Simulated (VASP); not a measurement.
Runs of VASP 6.6.1 on InSbO. The structure is that of space group P-6m2 (No. 187), or close to it. The cells are those of the table. The cell was generated, and may not be a known phase.

```tsv
task	cell	k mesh	cutoff (eV)	gap on the mesh (eV)	pressure (GPa)	relaxed volume (Å³/atom)
relaxation of cell and atoms	relaxed from a = 3.886, b = 3.886, c = 5.340 Å, angles 90.0, 90.0, 120.0°, 3 atoms	12 × 12 × 10	600	none	0.0	23.31
single point	a = 4.335, b = 4.335, c = 4.369 Å, angles 90.0, 90.0, 120.0°, 3 atoms	6 × 6 × 4	520	none	(a)	-
relaxation of cell and atoms	relaxed from a = 4.335, b = 4.335, c = 4.369 Å, angles 90.0, 90.0, 120.0°, 3 atoms	6 × 6 × 4	600	none	0.0	23.16
relaxation of cell and atoms	relaxed from a = 3.860, b = 3.860, c = 5.478 Å, angles 90.0, 90.0, 120.0°, 3 atoms	12 × 12 × 8	600	none	0.0	23.18
single point	a = 3.881, b = 3.881, c = 5.357 Å, angles 90.0, 90.0, 120.0°, 3 atoms	12 × 12 × 10	520	none	-0.3	-
single point	a = 3.886, b = 3.886, c = 5.340 Å, angles 90.0, 90.0, 120.0°, 3 atoms	12 × 12 × 8	520	none	-0.3	-
```

Alike in all rows: level PBE; potentials or basis VASP PAW PBE potentials, release 64 (In_d, Sb, O); no spin polarisation; smearing gaussian 0.1 eV.

Problem. Estimate the missing entries.

Solution. (a) -6.0.

Caveats: spin-orbit coupling is left out, which moves the levels of the heavy elements; the stress differs along the axes, from -8 to -2 GPa (at least some runs); a cell axis changed by over 15 % at a fixed basis, so the end point is rough (at least some runs).

A k mesh can miss the band edges, and the runs leave out spin-orbit coupling on In, Sb.

A gap of «none» marks levels without a gap at the run's occupations.

Wall times with 3 atoms in the input: PBE single point (3 runs), 12 to 68 s each; PBE cell relaxation (3 runs), 80 s to 5.8 min each. They ran on one MPI rank of Intel Xeon 6975P-C (Granite Rapids). Launch command: `mpirun -np 1 vasp_std > vasp.out`. Each time covers all that its run computed. The hosts were shared, so the times are rough.
